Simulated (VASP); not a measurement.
Set up this calculation in VASP 6.6.1, as the native input.

```
Task                   : relaxation of cell and atoms
Functional             : PBE
Potentials or basis    : VASP PAW PBE potentials, release 64 (Sc_sv, Ga_d, N)
Cutoff                 : 600 eV
k mesh                 : 4 × 4 × 2
Occupations            : gaussian, width 0.15 eV
Spin                   : no spin polarisation
Dipole correction      : no
Further INCAR settings : ALGO = Normal; EDIFF = 1e-07; IBRION = 2; EDIFFG = -0.08; NSW = 36; ISIF = 3
```

The structure of ScGa2N3 lies in POSCAR:

```
ScGa2N3
1.0
    3.7341255900      0.0000000000      0.0000000000
   -1.8670627900      3.2338476200      0.0000000000
    0.0000000000      0.0000000000      6.9448809100
Sc Ga N
1 2 3
Direct
    0.0000000000      0.0000000000      0.5000000000
    0.0000000000      0.0000000000      0.2268930100
    0.0000000000      0.0000000000      0.7731069900
    0.3333333300      0.6666666700      0.5000000000
    0.6666666700      0.3333333300      0.5000000000
    0.0000000000      0.0000000000      0.0000000000
```

The cell was generated, and may not be a known phase.

These files were run (other wordings do the same):

INCAR

```
SYSTEM = ScGa2N3
PREC = Accurate ; ENCUT = 600
EDIFF = 1E-7 ; ISMEAR = 0
SIGMA = 0.15 ; LREAL = .FALSE.
LASPH = .TRUE. ; NELM = 120
ALGO = Normal ; ISIF = 3
LWAVE = .FALSE. ; LCHARG = .FALSE.
GGA = PE ; IBRION = 2
NSW = 36 ; EDIFFG = -0.08
GGA_COMPAT = .FALSE. ; NELMIN = 4
```

KPOINTS

```
regular mesh
0
G
  4 4 2
  0 0 0
```

Potentials or basis: VASP PAW PBE potentials, release 64 (Sc_sv, Ga_d, N).

Run with:

```bash
$ cat potpaw_PBE.64/Sc_sv/POTCAR potpaw_PBE.64/Ga_d/POTCAR potpaw_PBE.64/N/POTCAR > POTCAR
$ mpirun -np 1 vasp_std > vasp.out
```

It gave:

- Relaxed volume: 19.48 Å³/atom
- Relaxed cell: a = 3.836 Å, b = 3.836 Å, c = 9.170 Å, α = 90.00°, β = 90.00°, γ = 120.00°
- Space group after relaxing (to 0.1 Å): P6/mmm (No. 191)
- Energy gained by relaxing: 1545.4 meV/atom
- Ionic steps: 7
- Pressure after relaxing: -0.2 GPa
- Largest force after relaxing: 0.014 eV/Å
- Band gap on the k mesh: zero (bands 26 and 27 overlap by 1.38 eV)

Caveat: the k points lie up to 0.47 Å⁻¹ apart in the final cell, too coarse for converged energies and pressures of a metal; the volume moved by over 15 % at a fixed basis, so the end points are rough.

Run time: 5.6 min on 1 thread of Intel(R) Xeon(R) Processor (Emerald Rapids) (shared host), peak memory 0.24 GiB.
